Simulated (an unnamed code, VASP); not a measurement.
# Two plane-wave programs on GaSb

```
CELL_PARAMETERS angstrom
0.04817 3.09270 3.09270
3.09270 0.04817 3.09270
3.09270 3.09270 0.04817
ATOMIC_POSITIONS crystal
Ga 0.00108 0.00108 0.00108
Sb 0.24892 0.24892 0.24892
```

Change from the starting cell: strained cell.

Alike in both runs: functional PBEsol; k mesh 12 × 12 × 12; occupations gaussian, width 0.1 eV; no spin polarisation.

The unnamed code relaxed the structure, and its values are those at the end. VASP's run is a single point on that final structure, the one shown.

```csv
,VASP,unnamed code
version,VASP 6.6.1,unnamed code
potentials or method,"VASP PAW PBE potentials, release 64 (Ga_d, Sb)","scalar-relativistic, plane waves, PAW"
plane-wave cutoff (eV),500,420
valence electrons in the cell,18,28
```

The unnamed code gave:

| Property | Result |
| --- | --- |
| gap on the k mesh at the Fermi level (eV) | none |
| pressure (GPa) | -0.6 |

What did VASP give for the same quantities?

gap on the k mesh at the Fermi level (eV): none; pressure (GPa): -0.5.

VASP's potentials were made for PBE, not for PBEsol. A gap of «none» marks a metal or a gap that the smearing closes. The functional is the same, so the differences come from potentials, cutoffs and numerics. VASP's potentials hold 18 valence electrons a cell and the unnamed code's 28, so a difference there can come from the potentials and not from the codes. The unnamed code's warnings: stress scf threshold loose.

Neither program's run includes spin-orbit coupling.

Cost of the runs:

|  | unnamed code | VASP |
| --- | --- | --- |
| wall time | 6.9 s | not given |
| run on | 4 threads | 1 core |
| processor | Intel Xeon Platinum 8559C (Emerald Rapids) | Intel Xeon 8259CL |
| launch command | `dft run input.yaml --threads 4 --pin off --max-ram 10240MiB --backend cpu --events-out ev --progress --plain --runs-dir out` | `mpirun -np 1 vasp_std > vasp.out` |

Each run was timed once on a host shared with other jobs, which can slow it. The unnamed code's time covers its whole relaxation, of 2 steps. The unnamed code was a development build. These times show the scale of the cost.
